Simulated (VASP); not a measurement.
A run of VASP 6.6.1 is set up as follows.

Contents of INCAR:

```
  PREC = Accurate
  ENCUT = 520
  EDIFF = 1E-7
  ISMEAR = 0
  SIGMA = 0.1
  LREAL = F
  LASPH = T
  NELM = 60
  ALGO = Normal
  ISIF = 2
  LWAVE = F
  LCHARG = F
  GGA = PE
  NBANDS = 29
```

Contents of KPOINTS:

```
regular mesh
0
Gamma
  4 4 4
```

Contents of POSCAR:

```
SnBrCl3
1.0
    4.8173188100      0.0000000000      0.0000000000
    0.0000000000      4.8173188100      0.0000000000
    0.0000000000      0.0000000000      6.3423505000
Sn Br Cl
1 1 3
Direct
    0.5000000000      0.5000000000      0.6952151100
    0.0000000000      0.0000000000      0.9733234000
    0.5000000000      0.0000000000      0.1952777100
    0.0000000000      0.5000000000      0.1952777100
    0.0000000000      0.0000000000      0.5491080900
```

Potentials or basis: VASP PAW PBE potentials, release 64 (Sn_d, Br, Cl).

Run with:

```sh
$ cat potpaw_PBE.64/Sn_d/POTCAR potpaw_PBE.64/Br/POTCAR potpaw_PBE.64/Cl/POTCAR > POTCAR
$ mpirun -np 1 vasp_std > vasp.out
```

Question: Estimate the pressure.

Answer: -0.2 GPa.

Question: Predict the band gap on the k mesh.

Answer: Zero (bands 21 and 22 overlap by 0.45 eV).

Question: Estimate the largest force.

Answer: 0.558 eV/Å.

Stress tensor (GPa, compression positive):
```
-0.26  0.00  0.00
 0.00 -0.26  0.00
 0.00  0.00  0.01
```

Caveat: semilocal functionals underestimate gaps, and a narrow one can read as zero; spin-orbit coupling is left out, which moves the levels of the heavy elements.

Timing: the PBE single point behind this (5 atoms in its input) needed 60 s of wall time on one MPI rank of Intel Xeon Platinum 8488C (Sapphire Rapids). The host was shared, so the time is rough.
